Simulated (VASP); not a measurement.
A run of VASP 6.6.1:

Contents of INCAR:

```
  ALGO = Normal
  EDIFF = 1E-8
  ENCUT = 520
  GGA = CA
  IBRION = 8
  ISIF = 2
  ISMEAR = 0
  LASPH = T
  LCHARG = T
  LEPSILON = T
  LREAL = F
  LWAVE = F
  NELM = 80
  NSW = 1
  PREC = Accurate
  SIGMA = 0.01
```

Contents of KPOINTS:

```
k-points
0
Gamma
  10 10 10
```

POSCAR

```
HBr
1.0
    0.0000000000      3.4587104449      3.4587288748
    1.6660189087      0.0000000000      3.4587288748
    1.6660189087      3.4587104449      0.0000000000
H Br
1 1
Direct
    0.0000000000      0.0000000000      0.0000000000
    0.5000000000      0.5000000000      0.5000000000
```

Potentials or basis: VASP PAW LDA potentials, release 64 (H, Br).

The run is started by

```console
$ cat potpaw_LDA.64/H/POTCAR potpaw_LDA.64/Br/POTCAR > POTCAR
$ mpirun -np 1 vasp_std > vasp.out
```

Hardware: 1 thread of Intel(R) Xeon(R) Platinum 8259CL CPU @ 2.50GHz (Skylake/Cascade Lake), on a shared host.

Q: Estimate the wall time of this run.

A: It took 14 min on 1 thread of Intel(R) Xeon(R) Platinum 8259CL CPU @ 2.50GHz (Skylake/Cascade Lake) (shared host), peak memory 0.32 GiB. Counts: scf iterations 160, k points 171.
